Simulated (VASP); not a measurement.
# GaSb in VASP: a series of runs

GaSb is run at these levels: PBE+D3(BJ); tasks: single point.

Everything below comes from runs of VASP 6.6.1. Logs are shortened: lines on timing, memory, paths and dates and some standing lists are left out, and cuts for length are marked.

### Step 1. The cell of the first run

The cell holds a slab with vacuum, 2 atoms: a = 4.106 Å, b = 4.106 Å, c = 28.000 Å, α = 90.00°, β = 90.00°, γ = 120.00°.

### Step 2. Single point, PBE+D3(BJ)

Input file INCAR:

```
  PREC = Accurate
  ENCUT = 400
  EDIFF = 1E-6
  ISMEAR = 0
  SIGMA = 0.01
  LREAL = F
  LASPH = T
  NELM = 120
  ALGO = Normal
  ISIF = 2
  LWAVE = F
  LCHARG = T
  LDIPOL = T
  IDIPOL = 3
  DIPOL = 0.5 0.5 0.500
  GGA = PE
  IVDW = 12
  LELF = T
  LVHAR = T
  LVACPOTAV = T
  NBANDS = 16
  GGA_COMPAT = F
  NELMDL = -8
```

Input file KPOINTS:

```
regular mesh
0
Gamma
  9 9 1
```

Input file POSCAR:

```
GaSb
1.0
    4.1060000000      0.0000000000      0.0000000000
   -2.0530000000      3.5559003079      0.0000000000
    0.0000000000      0.0000000000     28.0000000000
Ga Sb
1 1
Direct
    0.3333333333      0.6666666667      0.5134821429
    0.6666666667      0.3333333333      0.4865178571
```

Potentials or basis: VASP PAW PBE potentials, release 64 (Ga_d, Sb).

The run is started by

```bash
cat potpaw_PBE.64/Ga_d/POTCAR potpaw_PBE.64/Sb/POTCAR > POTCAR
mpirun -np 1 vasp_std > vasp.out
```

OUTCAR:

```text
PREC = Accurate
   ENCUT = 400
   EDIFF = 1E-6
   ISMEAR = 0
   LREAL = F
   LASPH = T
   NELM = 120
   ISIF = 2
   GGA = PE
   IVDW = 12
   NELMDL = -8
 IVDW          = 12

 ion  position               nearest neighbor table
   1  0.333  0.667  0.513-   2 2.49   2 2.49   2 2.49
   2  0.667  0.333  0.487-   1 2.49   1 2.49   1 2.49

  LATTYP: Found a hexagonal cell.
 ALAT       =     4.1060000000
 C/A-ratio  =     6.8192888456

  Lattice vectors:

 A1 = (   4.1060000000,   0.0000000000,   0.0000000000)
 A2 = (  -2.0530000000,   3.5559003079,   0.0000000000)
 A3 = (   0.0000000000,   0.0000000000,  28.0000000000)

Analysis of symmetry for initial positions (statically):
=====================================================================
 Subroutine PRICEL returns:
 Original cell was already a primitive cell.

 Routine SETGRP: Setting up the symmetry group for a
 hexagonal supercell.

 Subroutine GETGRP returns: Found  6 space group operations
 (whereof  6 operations were pure point group operations)
 out of a pool of 24 trial point group operations.

The static configuration has the point symmetry C_3v.

Analysis of symmetry for dynamics (positions and initial velocities):
=====================================================================
 Subroutine PRICEL returns:
 Original cell was already a primitive cell.

 Routine SETGRP: Setting up the symmetry group for a
 hexagonal supercell.

 Subroutine GETGRP returns: Found  6 space group operations
 (whereof  6 operations were pure point group operations)
 out of a pool of 24 trial point group operations.

The dynamic configuration has the point symmetry C_3v.

 Subroutine INISYM returns: Found  6 space group operations
 (whereof  6 operations are pure point group operations),
 and found     1 'primitive' translations

----------------------------------------------------------------------------------------

                                     Primitive cell

  volume of cell :     408.8147

  direct lattice vectors                    reciprocal lattice vectors
     4.106000000  0.000000000  0.000000000     0.243546030  0.140611366  0.000000000
    -2.053000000  3.555900308  0.000000000     0.000000000  0.281222732  0.000000000
     0.000000000  0.000000000 28.000000000     0.000000000  0.000000000  0.035714286

  length of vectors
     4.106000000  4.106000000 28.000000000     0.281222732  0.281222732  0.035714286

  position of ions in fractional coordinates (direct lattice)
     0.333333333  0.666666667  0.513482143
     0.666666667  0.333333333  0.486517857

  ion indices of the primitive-cell ions
   primitive index   ion index
                 1           1
                 2           2

----------------------------------------------------------------------------------------

 KPOINTS: regular mesh

Automatic generation of k-mesh.
 Grid dimensions read from file:
 generate k-points for:    9    9    1

 Generating k-lattice:

  Cartesian coordinates                     Fractional coordinates (reciprocal lattice)
     0.027060670  0.015623485  0.000000000     0.111111111  0.000000000  0.000000000
     0.000000000  0.031246970  0.000000000     0.000000000  0.111111111  0.000000000
     0.000000000  0.000000000  0.035714286     0.000000000  0.000000000  1.000000000

  Length of vectors
     0.031246970  0.031246970  0.035714286

  Shift w.r.t. Gamma in fractional coordinates (k-lattice)
     0.000000000  0.000000000  0.000000000

 Subroutine IBZKPT returns following result:
 ===========================================

 Found     12 irreducible k-points:

 Following reciprocal coordinates:
            Coordinates               Weight
  0.000000  0.000000  0.000000      1.000000
  0.111111 -0.000000  0.000000      6.000000
  0.222222 -0.000000  0.000000      6.000000
  0.333333 -0.000000  0.000000      6.000000
  0.444444 -0.000000  0.000000      6.000000
  0.111111  0.111111  0.000000      6.000000
  0.222222  0.111111  0.000000     12.000000
  0.333333  0.111111  0.000000     12.000000
  0.444444  0.111111  0.000000      6.000000
  0.222222  0.222222  0.000000      6.000000
  0.333333  0.222222  0.000000     12.000000
  0.333333  0.333333  0.000000      2.000000
   k-points           NKPTS =     12   k-points in BZ     NKDIM =     12   number of bands    NBANDS=     16
   number of dos      NEDOS =    301   number of ions     NIONS =      2
   total plane-waves  NPLWV = 150528
   dimension x,y,z NGX =    28 NGY =   28 NGZ =  192
   dimension x,y,z NGXF=    56 NGYF=   56 NGZF=  384
   ions per type =               1   1
   NGX,Y,Z   is equivalent  to a cutoff of  11.34, 11.34, 11.40 a.u.
   NGXF,Y,Z  is equivalent  to a cutoff of  22.67, 22.67, 22.80 a.u.
 SYSTEM =  unknown system
   PREC   = accura    normal or accurate (medium, high low for compatibility)
   ISTART =      0    job   : 0-new  1-cont  2-samecut
   ICHARG =      2    charge: 1-file 2-atom 10-const
   ISPIN  =      1    spin polarized calculation?
   LNONCOLLINEAR =      F non collinear calculations
   LSORBIT =      F    spin-orbit coupling
   LASPH  =      T    aspherical Exc in radial PAW
   ENCUT  =  400.0 eV  29.40 Ry    5.42 a.u.   6.70  6.70 45.66*2*pi/ulx,y,z
   NELM   =    120;   NELMIN=  2; NELMDL= -8     # of ELM steps
   EDIFF  = 0.1E-05   stopping-criterion for ELM
   LREAL  =      F    real-space projection
   EDIFFG = 0.1E-04   stopping-criterion for IOM
   NSW    =      0    number of steps for IOM
   IBRION =     -1    ionic relax: 0-MD 1-quasi-New 2-CG
   NFREE  =      0    steps in history (QN), initial steepest desc. (CG)
   ISIF   =      2    stress and relaxation
   ISYM   =      2    0-nonsym 1-usesym 2-fastsym
   POTIM  = 0.5000    time-step for ionic-motion
   TEBEG  =    0.0;   TEEND  =   0.0 temperature during run
   PSTRESS=    0.0 pullay stress
   NELECT =      18.0000    total number of electrons
   NUPDOWN=      -1.0000    fix difference up-down
   EMIN   =  10.00;   EMAX   =-10.00  energy-range for DOS
   EFERMI =   0.00;   METHOD = LEGACY
   ISMEAR =     0;   SIGMA  =   0.01  broadening in eV -4-tet -1-fermi 0-gaus
   EFERMI_NEDOS =   21; number of points for ismear=-14 and -15
   IALGO  =     38    algorithm
   IMIX   =      4    mixing-type and parameters
     AMIX     =   0.40;   BMIX     =  1.00
     AMIX_MAG =   1.60;   BMIX_MAG =  1.00
  volume/ion in A,a.u.               =     204.41      1379.41
  Fermi-wavevector in a.u.,A,eV,Ry     =   0.578083  1.092418  4.546793  0.334180
  Thomas-Fermi vector in A             =   1.621246
   LORBIT       =      0    0 simple, 1 ext, 2 COOP (PROOUT), +10 PAW based schemes
   GGA     = PE    functional components
   LHFCALC =     F    Hartree Fock is set to
   AEXX    =    0.0000 exact exchange contribution
   IVDW    =    12    specifies the selected vdW correction
   LEPSILON=     F    determine dielectric tensor
   LRPA    =     F    only Hartree local field effects (RPA)
 non-spin polarized calculation
 Gauss-broadening in eV      SIGMA  =   0.01
  energy-cutoff  :      400.00
  volume of cell :      408.81
 maximum number of plane-waves:      7477
 NGX is ok and might be reduce to    28
   NGX = 13   NGY = 13   NGZ = 91

 dipolmoment           0.000000      0.000000      0.000000 electrons x Angstroem

 number of electron      17.9999997 magnetization

 dipolmoment           0.000000      0.000000     -0.045074 electrons x Angstroem

 Free energy of the ion-electron system (eV)
  ---------------------------------------------------
  ext. energy  EPLUGINS =         0.00000000
  ---------------------------------------------------
  free energy    TOTEN  =        -6.34824664 eV

  energy without entropy =       -6.34824664  energy(sigma->0) =       -6.34824664

 E-fermi :  -3.0432     XC(G=0):  -1.6835

 val. band max:       -3.1395790999   @ k =   0.0000   0.0000   0.0000
 cond. band min:      -2.3319771073   @ k =   0.3333   0.3333   0.0000
 fundamental gap:      0.8076019926
 Fermi energy:        -3.0431771700

 k-point     1 :       0.0000    0.0000    0.0000
  band No.  band energies     occupation
      1     -18.0986      2.00000
      2     -18.0407      2.00000
      3     -18.0407      2.00000
      4     -17.9746      2.00000
      5     -17.9746      2.00000
      6     -14.0462      2.00000
[... 8 lines left out ...]
     15       1.2153      0.00000
     16       1.6369      0.00000

 k-point     2 :       0.1111   -0.0000    0.0000
  band No.  band energies     occupation
      1     -18.0966      2.00000
      2     -18.0435      2.00000
      3     -18.0401      2.00000
      4     -17.9758      2.00000
      5     -17.9722      2.00000
      6     -13.9129      2.00000
[... 8 lines left out ...]
     15       1.6578      0.00000
     16       1.7546      0.00000

 k-point     3 :       0.2222   -0.0000    0.0000
  band No.  band energies     occupation
      1     -18.0931      2.00000
      2     -18.0488      2.00000
      3     -18.0390      2.00000
      4     -17.9787      2.00000
      5     -17.9654      2.00000
      6     -13.5222      2.00000
[... 8 lines left out ...]
     15       2.3840      0.00000
     16       2.4398      0.00000

 k-point     4 :       0.3333   -0.0000    0.0000
  band No.  band energies     occupation
      1     -18.0930      2.00000
      2     -18.0512      2.00000
      3     -18.0383      2.00000
      4     -17.9821      2.00000
      5     -17.9570      2.00000
      6     -12.9194      2.00000
[... 8 lines left out ...]
     15       3.0648      0.00000
     16       3.1478      0.00000
[... 96 lines left out ...]
 k-point    10 :       0.2222    0.2222    0.0000
  band No.  band energies     occupation
      1     -18.0912      2.00000
      2     -18.0512      2.00000
      3     -18.0401      2.00000
      4     -17.9817      2.00000
      5     -17.9559      2.00000
      6     -12.5792      2.00000
[... 8 lines left out ...]
     15       2.7994      0.00000
     16       3.0148      0.00000

 k-point    11 :       0.3333    0.2222    0.0000
  band No.  band energies     occupation
      1     -18.0917      2.00000
      2     -18.0500      2.00000
      3     -18.0411      2.00000
      4     -17.9826      2.00000
      5     -17.9530      2.00000
      6     -12.0090      2.00000
[... 8 lines left out ...]
     15       3.8008      0.00000
     16       4.0287      0.00000

 k-point    12 :       0.3333    0.3333    0.0000
  band No.  band energies     occupation
      1     -18.0908      2.00000
      2     -18.0496      2.00000
      3     -18.0421      2.00000
      4     -17.9823      2.00000
      5     -17.9531      2.00000
      6     -11.7517      2.00000
[... 8 lines left out ...]
     15       3.8716      0.00000
     16       4.1426      0.00000

------------------------ aborting loop because EDIFF is reached ----------------------------------------

 Edisp (eV)   -0.32157

 E8    (eV) :    -0.1611

  FORCE on cell =-STRESS in cart. coord.  units (eV):
  Direction    XX          YY          ZZ          XY          YZ          ZX
  --------------------------------------------------------------------------------------
  -------------------------------------------------------------------------------------
  Total       3.87341     3.87341     0.24919     0.00000     0.00000     0.00000
  in kB      15.18019    15.18019     0.97661     0.00000     0.00000     0.00000
  external pressure =       10.45 kB  Pullay stress =        0.00 kB

 VOLUME and BASIS-vectors are now :
 -----------------------------------------------------------------------------
  energy-cutoff  :      400.00
  volume of cell :      408.81
      direct lattice vectors                 reciprocal lattice vectors
     4.106000000  0.000000000  0.000000000     0.243546030  0.140611366  0.000000000
    -2.053000000  3.555900308  0.000000000     0.000000000  0.281222732  0.000000000
     0.000000000  0.000000000 28.000000000     0.000000000  0.000000000  0.035714286

 POSITION                                       TOTAL-FORCE (eV/Angst)
 -----------------------------------------------------------------------------------
     -0.00000      2.37060     14.37750        -0.000000      0.000000      0.404554
      2.05300      1.18530     13.62250         0.000000     -0.000000     -0.404554
 -----------------------------------------------------------------------------------
    total drift:                               -0.000002      0.000000     -0.001203

  FREE ENERGIE OF THE ION-ELECTRON SYSTEM (eV)
  ---------------------------------------------------
  free  energy   TOTEN  =        -6.6698163752 eV

  energy  without entropy=       -6.6698163752  energy(sigma->0) =       -6.66981638

 vacuum level on the upper side and lower side of the slab         0.971         1.530
```

It took 1.8 min on 1 thread of Intel Xeon 8481C, shared host; peak memory 0.38 GiB.

What came out:

```
Free energy                : -6.6698 eV
Largest force              : 0.405 eV/Å
Band gap on the k mesh     : 0.81 eV (least direct gap 1.30 eV)
Dispersion energy per atom : -0.161 eV
```

Forces in eV/Å, atoms in the order of the input:
```
Ga   0.000  0.000  0.405
Sb   0.000  0.000 -0.405
```

Caveat: spin-orbit coupling is left out, which moves the levels of the heavy elements.

(Continued in part 2 of 3.)

The gap in the log of VASP goes by the Fermi energy; the results here count the filled bands.